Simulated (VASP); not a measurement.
# Mg2ZnO3 in VASP: notebook

The runs below take Mg2ZnO3 through single point, with PBE, revPBE.

Program: VASP 6.6.1. These are calculated values, not measurements. Logs are shortened: lines on timing, memory, paths and dates and some standing lists are left out, and cuts for length are marked.

## (1) The cell of the first run

The typed cell holds 12 atoms: a = 5.240 Å, b = 5.240 Å, c = 5.242 Å, α = 99.54°, β = 99.53°, γ = 119.98°.

## (2) Single point, PBE

File INCAR:

```
ALGO = Normal
EDIFF = 1E-6
ENCUT = 600
GGA = PE
GGA_COMPAT = F
ISIF = 2
ISMEAR = 0
LASPH = T
LCHARG = F
LREAL = F
LWAVE = F
NBANDS = 46
NELM = 120
PREC = Accurate
SIGMA = 0.1
```

File KPOINTS:

```
k-points
0
Gamma
  4 4 4
```

File POSCAR:

```
Mg2ZnO3
1.0
    1.5159545072     -2.1383552456      4.5378245104
    1.5150000271     -2.1379080418     -4.5372581890
    3.0312403902      4.2764337662      0.0000896891
Mg Zn O
4 2 6
Direct
    0.1656195375      0.8343899954      0.9999946497
    0.6656033104      0.3343793460      0.4999988646
    0.3343793402      0.6656153603      0.5000058243
    0.8343933251      0.1656266233      1.0000091443
    0.5000154317      0.5000144494      1.0000105650
    0.9999958917      1.0000057425      0.5000060000
    0.2499988746      0.2499956005      0.2499938995
    0.7499972682      0.7499884694      0.7499964381
    0.9210912318      0.5789440665      0.2500193877
    0.4210995496      0.0789382518      0.7500109048
    0.5789023686      0.9210534226      0.2499778578
    0.0789038706      0.4210486723      0.7499764643
```

Potentials or basis: VASP PAW PBE potentials, release 64 (Mg, Zn, O).

The run is started by

```sh
$ cat potpaw_PBE.64/Mg/POTCAR potpaw_PBE.64/Zn/POTCAR potpaw_PBE.64/O/POTCAR > POTCAR
$ mpirun -np 1 vasp_std > vasp.out
```

OUTCAR:

```text
EDIFF = 1E-6
   ENCUT = 600
   GGA = PE
   ISIF = 2
   ISMEAR = 0
   LASPH = T
   LREAL = F
   NELM = 120
   PREC = Accurate

 ion  position               nearest neighbor table
   1  0.166  0.834  1.000-  12 2.12  11 2.12   7 2.13   8 2.13  10 2.14   9 2.14   4 3.01   5 3.02
                             6 3.02   6 3.02   5 3.02   2 3.03   2 3.03   5 3.03   4 3.04   3 3.04
   2  0.666  0.334  0.500-  11 2.12  12 2.12   8 2.13   7 2.13  10 2.14   9 2.14   3 3.01   6 3.02
                             5 3.02   5 3.02   6 3.02   1 3.03   1 3.03   6 3.03   3 3.04   4 3.04
   3  0.334  0.666  0.500-  10 2.12   9 2.12   7 2.13   8 2.13  12 2.14  11 2.14   2 3.01   6 3.02
                             5 3.02   5 3.02   6 3.02   4 3.03   4 3.03   6 3.03   2 3.04   1 3.04
   4  0.834  0.166  0.000-   9 2.12  10 2.12   8 2.13   7 2.13  12 2.14  11 2.14   1 3.01   5 3.02
                             6 3.02   6 3.02   5 3.02   3 3.03   3 3.03   5 3.03   1 3.04   2 3.04
   5  0.500  0.500  0.000-   8 2.14   7 2.14  11 2.17  10 2.17   9 2.17  12 2.17   4 3.02   1 3.02
                             2 3.02   3 3.02   2 3.02   3 3.02   1 3.02   4 3.02   6 3.03   6 3.03
   6  1.000  0.000  0.500-   8 2.14   7 2.14  12 2.17   9 2.17  11 2.17  10 2.17   3 3.02   2 3.02
                             4 3.02   1 3.02   1 3.02   4 3.02   2 3.02   3 3.02   5 3.03   5 3.03
   7  0.250  0.250  0.250-   1 2.13   3 2.13   4 2.13   2 2.13   5 2.14   6 2.14
   8  0.750  0.750  0.750-   2 2.13   4 2.13   1 2.13   3 2.13   5 2.14   6 2.14
   9  0.921  0.579  0.250-   4 2.12   3 2.12   2 2.14   1 2.14   6 2.17   5 2.17
  10  0.421  0.079  0.750-   3 2.12   4 2.12   2 2.14   1 2.14   5 2.17   6 2.17
  11  0.579  0.921  0.250-   2 2.12   1 2.12   4 2.14   3 2.14   5 2.17   6 2.17
  12  0.079  0.421  0.750-   1 2.12   2 2.12   3 2.14   4 2.14   6 2.17   5 2.17

  LATTYP: Found a triclinic cell.
 ALAT       =     5.2395217101
 B/A-ratio  =     2.2352764862
 C/A-ratio  =     1.2920264422
 COS(alpha) =     0.0581234428
 COS(beta)  =     0.6456789009
 COS(gamma) =     0.7453031020

  Lattice vectors:

 A1 = (  -1.5150000271,   2.1379080418,   4.5372581890)
 A2 = (  -1.5147141712,  10.6906050954,   4.5367815567)
 A3 = (  -4.5462404173,  -2.1385257244,   4.5371684999)

Analysis of symmetry for initial positions (statically):
=====================================================================
 Subroutine PRICEL returns:
 Original cell was already a primitive cell.

 Routine SETGRP: Setting up the symmetry group for a
 triclinic supercell.

 Subroutine GETGRP returns: Found  1 space group operations
 (whereof  1 operations were pure point group operations)
 out of a pool of  2 trial point group operations.

The static configuration has the point symmetry C_1 .

Analysis of symmetry for dynamics (positions and initial velocities):
[... 151 lines left out ...]
     AMIX_MAG =   1.60;   BMIX_MAG =  1.00
  volume/ion in A,a.u.               =       9.80        66.15
  Fermi-wavevector in a.u.,A,eV,Ry     =   1.363756  2.577125 25.304522  1.859830
  Thomas-Fermi vector in A             =   2.490131
   LORBIT       =      0    0 simple, 1 ext, 2 COOP (PROOUT), +10 PAW based schemes
   GGA     = PE    functional components
   LHFCALC =     F    Hartree Fock is set to
   AEXX    =    0.0000 exact exchange contribution
   IVDW    =     0    specifies the selected vdW correction
   LEPSILON=     F    determine dielectric tensor
   LRPA    =     F    only Hartree local field effects (RPA)
 non-spin polarized calculation
 Gauss-broadening in eV      SIGMA  =   0.10
  energy-cutoff  :      600.00
  volume of cell :      117.63
 maximum number of plane-waves:      3952
 NGX is ok and might be reduce to    42
   NGX = 21   NGY = 21   NGZ = 21

 number of electron      68.0000018 magnetization

 Free energy of the ion-electron system (eV)
  ---------------------------------------------------
  ext. energy  EPLUGINS =         0.00000000
  ---------------------------------------------------
  free energy    TOTEN  =       -64.99610507 eV

  energy without entropy =      -64.99610507  energy(sigma->0) =      -64.99610507

 E-fermi :   3.4772     XC(G=0): -11.3318

 val. band max:        2.9784707484   @ k =   0.0000   0.5000   0.5000
 cond. band min:       5.6548173014   @ k =   0.0000   0.0000   0.0000
 fundamental gap:      2.6763465529
 Fermi energy:         3.4771973013

 k-point     1 :       0.0000    0.0000    0.0000
  band No.  band energies     occupation
      1     -14.7484      2.00000
      2     -13.5386      2.00000
      3     -13.3891      2.00000
      4     -13.3119      2.00000
      5     -13.3057      2.00000
      6     -13.2450      2.00000
[... 1165 lines left out ...]
     45      14.3033      0.00000
     46      14.3293      0.00000

 [... further k-points ...]

------------------------ aborting loop because EDIFF is reached ----------------------------------------

  FORCE on cell =-STRESS in cart. coord.  units (eV):
  Direction    XX          YY          ZZ          XY          YZ          ZX
  --------------------------------------------------------------------------------------
  -------------------------------------------------------------------------------------
  Total       -0.3821372     -0.3213978     -0.3264644     -0.0072131      0.0091659     -0.0096843
  in kB       -5.2048274     -4.3775379     -4.4465458     -0.0982446      0.1248421     -0.1319037
  external PRESSURE =      -4.6763037 kB  Pullay stress =       0.0000000 kB

 VOLUME and BASIS-vectors are now :
 -----------------------------------------------------------------------------
  energy-cutoff  :      600.00
  volume of cell :      117.63
      direct lattice vectors                 reciprocal lattice vectors
     1.515954507 -2.138355246  4.537824510     0.164948121 -0.116921555  0.110168723
     1.515000027 -2.137908042 -4.537258189     0.164971970 -0.116933838 -0.110214947
     3.031240390  4.276433766  0.000089689     0.164953468  0.116916668 -0.000011588

 POSITION                                       TOTAL-FORCE (eV/Angst)
 -----------------------------------------------------------------------------------
      4.54640      2.13841     -3.03420        -0.000050      0.000073      0.002146
      3.03123      0.00004      1.50327         0.000170     -0.000216      0.002280
      3.03095      0.00020     -1.50267        -0.000118     -0.000106     -0.001888
      1.51585     -2.13828      3.03484        -0.000513      0.000045     -0.001922
      1.51555     -2.13815      0.00029        -0.000365      0.000069      0.000018
      3.03160     -0.00012      4.53782        -0.000020     -0.000063      0.000243
      1.51552      0.00003      0.00018         0.000101      0.000061     -0.000223
      4.54661      0.00014      0.00053         0.000268     -0.000106     -0.000298
      3.03130     -2.13816      1.55295        -0.000199     -0.000168      0.057520
      3.03142      2.13815      1.55278        -0.000026      0.000254      0.057073
      3.03073     -2.13801     -1.55208         0.000309      0.000048     -0.057439
      3.03086      2.13834     -1.55229         0.000443      0.000109     -0.057511
 -----------------------------------------------------------------------------------
    total drift:                                0.000005      0.000005     -0.000004

  FREE ENERGIE OF THE ION-ELECTRON SYSTEM (eV)
  ---------------------------------------------------
  free  energy   TOTEN  =       -64.9961050682 eV

  energy  without entropy=      -64.9961050682  energy(sigma->0) =      -64.99610507
```

OSZICAR:

```text
N       E                     dE             d eps       ncg     rms          rms(c)
DAV:   1     0.741605067003E+03    0.74161E+03   -0.34463E+04  3312   0.190E+03
DAV:   2     0.366612825024E+02   -0.70494E+03   -0.65627E+03  3566   0.473E+02
DAV:   3    -0.704056773165E+02   -0.10707E+03   -0.10528E+03  3590   0.180E+02
DAV:   4    -0.747453118725E+02   -0.43396E+01   -0.43119E+01  4160   0.384E+01
DAV:   5    -0.747934629082E+02   -0.48151E-01   -0.48055E-01  3986   0.442E+00    0.192E+01
DAV:   6    -0.646052861039E+02    0.10188E+02   -0.29659E+01  5328   0.706E+01    0.981E+00
DAV:   7    -0.650943421236E+02   -0.48906E+00   -0.70875E+00  3712   0.157E+01    0.644E+00
DAV:   8    -0.651286423079E+02   -0.34300E-01   -0.15680E+00  4944   0.995E+00    0.233E+00
DAV:   9    -0.649895544486E+02    0.13909E+00   -0.42930E-01  5392   0.923E+00    0.309E-01
DAV:  10    -0.649962327146E+02   -0.66783E-02   -0.87000E-02  3704   0.143E+00    0.194E-01
DAV:  11    -0.649961457897E+02    0.86925E-04   -0.11725E-03  4456   0.375E-01    0.111E-01
DAV:  12    -0.649961018418E+02    0.43948E-04   -0.99029E-04  5136   0.509E-01    0.356E-02
DAV:  13    -0.649961040849E+02   -0.22432E-05   -0.18304E-04  4600   0.128E-01    0.110E-02
DAV:  14    -0.649961049712E+02   -0.88626E-06   -0.15994E-05  4978   0.440E-02    0.569E-03
DAV:  15    -0.649961050682E+02   -0.96976E-07   -0.52104E-06  4102   0.241E-02
   1 F= -.64996105E+02 E0= -.64996105E+02  d E =-.285279E-13
```

It took 6.1 min on 1 thread of Oxide Virtual Turin-like, shared host; peak memory 0.35 GiB.

Results:

```
Free energy            : -64.9961 eV
Pressure               : -0.5 GPa
Largest force          : 0.058 eV/Å
Band gap on the k mesh : 2.68 eV
```

Forces in eV/Å, atoms in the order of the input:
```
Mg   0.000  0.000  0.002
Mg   0.000  0.000  0.002
Mg   0.000  0.000 -0.002
Mg  -0.001  0.000 -0.002
Zn   0.000  0.000  0.000
Zn   0.000  0.000  0.000
O    0.000  0.000  0.000
O    0.000  0.000  0.000
O    0.000  0.000  0.058
O    0.000  0.000  0.057
O    0.000  0.000 -0.057
O    0.000  0.000 -0.058
```

Stress tensor (GPa, compression positive):
```
-0.52 -0.01 -0.01
-0.01 -0.44  0.01
-0.01  0.01 -0.44
```

Levels at points of the mesh, in eV from the valence-band top:
```
           k point  band 31  band 32  band 33  band 34  band 35  band 36  band 37  band 38
(0.00, 0.00, 0.00)    -0.62    -0.62    -0.44    -0.14     2.68     6.57     8.13     8.87
(0.50, 0.00, 0.00)    -0.96    -0.96    -0.46    -0.46     5.67     5.67     8.37     8.37
(0.00, 0.50, 0.00)    -0.96    -0.96    -0.46    -0.46     5.67     5.67     8.37     8.37
(0.50, 0.50, 0.00)    -0.96    -0.44    -0.14    -0.04     4.93     6.48     6.57     8.13
(0.00, 0.00, 0.50)    -0.44    -0.44    -0.39    -0.39     5.14     5.14     8.96     8.96
(0.50, 0.00, 0.50)    -1.07    -0.67    -0.39     0.00     5.87     6.17     6.61     6.98
(0.00, 0.50, 0.50)    -1.07    -0.67    -0.39     0.00     5.87     6.17     6.61     6.98
(0.50, 0.50, 0.50)    -0.81    -0.81    -0.78    -0.78     6.10     6.10     8.15     8.15
```

## (3) Single point, revPBE

File INCAR:

```
SYSTEM = Mg2ZnO3
  PREC = Accurate
  ENCUT = 600
  EDIFF = 1E-6
  ISMEAR = 0
  SIGMA = 0.02
  LREAL = .False.
  LASPH = .True.
  NELM = 120
  ALGO = Normal
  ISIF = 2
  LWAVE = .False.
  LCHARG = .False.
  GGA = RE
  NBANDS = 26
  GGA_COMPAT = .False.
```

File KPOINTS:

```
Automatic mesh
0
Gamma
  10 10 10
  0 0 0
```

File POSCAR:

```
Mg2ZnO3
1.0
   -1.5151110911      2.1386649849      4.5369383115
    1.5151110911     -2.1386649849      4.5369383115
    1.5151110911      2.1386649849     -4.5369383115
Mg Zn O
2 1 3
Direct
    0.1655942828      0.1655942828      0.0000000000
    0.8344057172      0.8344057172      0.0000000000
    0.5000000000      0.5000000000      0.0000000000
    0.0000000000      0.5000000000      0.5000000000
    0.6710688506      0.1710688506      0.5000000000
    0.3289311494      0.8289311494      0.5000000000
```

Potentials or basis: VASP PAW PBE potentials, release 64 (Mg, Zn, O).

The run is started by

```sh
$ cat potpaw_PBE.64/Mg/POTCAR potpaw_PBE.64/Zn/POTCAR potpaw_PBE.64/O/POTCAR > POTCAR
$ mpirun -np 1 vasp_std > vasp.out
```

OUTCAR:

```text
SYSTEM = Mg2ZnO3
   PREC = Accurate
   ENCUT = 600
   EDIFF = 1E-6
   ISMEAR = 0
   LREAL = .False.
   LASPH = .True.
   NELM = 120
   ISIF = 2
   GGA = RE

 ion  position               nearest neighbor table
   1  0.166  0.166  0.000-   6 2.12   6 2.12   4 2.13   4 2.13   5 2.14   5 2.14   2 3.01   3 3.02
                             3 3.02   3 3.02   3 3.02   3 3.03   2 3.04   2 3.04   2 3.04   2 3.04
   2  0.834  0.834  0.000-   5 2.12   5 2.12   4 2.13   4 2.13   6 2.14   6 2.14   1 3.01   3 3.02
                             3 3.02   3 3.02   3 3.02   3 3.03   1 3.04   1 3.04   1 3.04   1 3.04
   3  0.500  0.500  0.000-   4 2.14   4 2.14   6 2.17   5 2.17   6 2.17   5 2.17   1 3.02   1 3.02
[... 910 lines left out ...]
  Total        1.1567491      1.1662179      1.1771288      0.0000000      0.0000000      0.0000000
  in kB       31.5166202     31.7746056     32.0718844      0.0000000      0.0000000      0.0000000
  external PRESSURE =      31.7877034 kB  Pullay stress =       0.0000000 kB

 VOLUME and BASIS-vectors are now :
 -----------------------------------------------------------------------------
  energy-cutoff  :      600.00
  volume of cell :       58.80
      direct lattice vectors                 reciprocal lattice vectors
    -1.515111091  2.138664985  4.536938312     0.000000000  0.233790708  0.110206480
     1.515111091 -2.138664985  4.536938312     0.330008805  0.000000000  0.110206480
     1.515111091  2.138664985 -4.536938312     0.330008805  0.233790708  0.000000000

 POSITION                                       TOTAL-FORCE (eV/Angst)
 -----------------------------------------------------------------------------------
      0.00000      0.00000      1.50258        -0.000000      0.000000     -0.000044
      0.00000      0.00000      7.57129        -0.000000      0.000000      0.000044
      0.00000      0.00000      4.53694        -0.000000      0.000000      0.000000
      1.51511      0.00000      0.00000        -0.000000      0.000000      0.000000
      0.00000      2.13866      1.55226        -0.000000     -0.000000      0.077357
      1.51511      0.00000      2.98468         0.000000      0.000000     -0.077357
 -----------------------------------------------------------------------------------
    total drift:                                0.000000      0.000000     -0.000000

  FREE ENERGIE OF THE ION-ELECTRON SYSTEM (eV)
  ---------------------------------------------------
  free  energy   TOTEN  =       -30.6373824462 eV

  energy  without entropy=      -30.6373824462  energy(sigma->0) =      -30.63738245
```

stdout:

```text
POSCAR found type information on POSCAR MgZnO
 POSCAR found :  3 types and       6 ions
 scaLAPACK will be used
 -----------------------------------------------------------------------------
|                                                                             |
|                                                                             |
|     You enforced a specific xc type in the INCAR file but a different       |
|     I HOPE YOU KNOW WHAT YOU ARE DOING!                                     |
|                                                                             |
 -----------------------------------------------------------------------------

 LDA part: xc-table for (Slater+PW92), standard interpolation
 POSCAR, INCAR and KPOINTS ok, starting setup
 FFT: planning ... GRIDC
 FFT: planning ... GRID_SOFT
 FFT: planning ... GRID
 WAVECAR not read
 entering main loop
```

It took 12 min on 1 thread of Oxide Virtual Turin-like, shared host; peak memory 0.45 GiB.

What came out:

| Quantity | Value |
| --- | --- |
| Free energy | -30.6374 eV |
| Pressure | 3.2 GPa |
| Largest force | 0.077 eV/Å |
| Band gap on the k mesh | 2.73 eV (least direct gap 3.36 eV) |

Forces in eV/Å, atoms in the order of the input:
```
Mg   0.000  0.000  0.000
Mg   0.000  0.000  0.000
Zn   0.000  0.000  0.000
O    0.000  0.000  0.000
O    0.000  0.000  0.077
O    0.000  0.000 -0.077
```

Caveat: the cell stands under pressure; the PAW data sets were made with another functional, which shifts forces and pressure a little. A k mesh can miss the band edges.

## (4) Single point, PBE

File INCAR:

```
SYSTEM = Mg2ZnO3
PREC     = Accurate       ! precision mode
ENCUT    = 600            ! plane-wave cutoff, eV
EDIFF    = 1E-6           ! SCF threshold, eV
ISMEAR   = 0              ! smearing method
SIGMA    = 0.01           ! smearing width, eV
LREAL    = .False.        ! projectors in reciprocal space
LASPH    = .True.         ! aspherical terms in the spheres
NELM     = 120            ! most SCF steps
ALGO     = Normal         ! electronic algorithm
ISIF     = 2              ! what is computed and relaxed
LWAVE    = .False.        ! write WAVECAR
LCHARG   = .False.        ! write CHGCAR
GGA      = PE             ! functional
NBANDS   = 26             ! bands
GGA_COMPAT= .False.
```

File KPOINTS:

```
regular mesh
0
Gamma
  10 10 10
  0 0 0
```

File POSCAR:

```
Mg2ZnO3
1.0
   -1.5152661521      2.1380242859      4.5378060168
    1.5152661521     -2.1380242859      4.5378060168
    1.5152661521      2.1380242859     -4.5378060168
Mg Zn O
2 1 3
Direct
    0.1656095829      0.1656095829      0.0000000000
    0.8343904171      0.8343904171      0.0000000000
    0.5000000000      0.5000000000      0.0000000000
    0.0000000000      0.5000000000      0.5000000000
    0.6710743400      0.1710743400      0.5000000000
    0.3289256600      0.8289256600      0.5000000000
```

The run is started by

```sh
$ cat potpaw_PBE.64/Mg/POTCAR potpaw_PBE.64/Zn/POTCAR potpaw_PBE.64/O/POTCAR > POTCAR
$ mpirun -np 1 vasp_std > vasp.out
```

Run time: 8.5 min. Hardware: 1 thread of Oxide Virtual Turin-like, shared host; peak memory 0.44 GiB.

It converged, with:

```
Free energy            : -32.4983 eV
Pressure               : -0.4 GPa
Largest force          : 0.057 eV/Å
Band gap on the k mesh : 2.67 eV (least direct gap 3.29 eV)
```

Forces on the atoms (eV/Å):
```
Mg   0.000  0.000  0.002
Mg   0.000  0.000 -0.002
Zn   0.000  0.000  0.000
O    0.000  0.000  0.000
O    0.000  0.000  0.057
O    0.000  0.000 -0.057
```

Levels at points of the mesh, in eV from the valence-band top:
```csv
k point,band 13,band 14,band 15,band 16,band 17,band 18,band 19,band 20,band 21,band 22
"(0.00, 0.00, 0.00)",-1.63,-0.70,-0.64,-0.63,-0.62,2.67,8.87,9.13,9.93,10.60
"(0.50, 0.00, 0.00)",-1.33,-1.33,-1.08,-0.39,-0.01,6.17,6.60,6.98,10.95,10.99
"(0.00, 0.50, 0.00)",-1.96,-1.91,-1.86,-1.59,-0.68,5.87,8.46,9.28,9.57,10.25
"(0.50, 0.50, 0.00)",-2.19,-1.74,-1.56,-0.45,-0.14,6.56,8.12,8.93,10.24,10.58
"(0.50, 0.50, 0.50)",-1.97,-1.75,-1.02,-0.96,-0.04,4.93,6.48,8.16,9.54,11.02
```

## (5) Summary

| level | cell | k mesh | smearing | gap on the mesh (eV) | pressure (GPa) | largest force (eV/Å) |
| --- | --- | --- | --- | --- | --- | --- |
| PBE | a = 5.240, b = 5.240, c = 5.242 Å, angles 99.5, 99.5, 120.0°, 12 atoms, atomic positions A | 4 × 4 × 4 | gaussian 0.1 eV | 2.68 | -0.5 | 0.06 |
| revPBE | a = 5.240 Å, angles 146.4, 131.8, 60.0°, 6 atoms, atomic positions B | 10 × 10 × 10 | gaussian 0.02 eV | 2.73 | 3.2 | 0.08 |
| PBE | a = 5.240 Å, angles 146.4, 131.8, 60.0°, 6 atoms, atomic positions B | 10 × 10 × 10 | gaussian 0.01 eV | 2.67 | -0.4 | 0.06 |

Alike in all rows: task single point; potentials or basis VASP PAW PBE potentials, release 64 (Mg, Zn, O); no spin polarisation; cutoff (eV) 600.

Caveats: the cell stands under pressure (at least some runs); the PAW data sets were made with another functional, which shifts forces and pressure a little (at least some runs).

Total energies depend on the potentials used, so only differences within one code and one set of settings carry meaning.
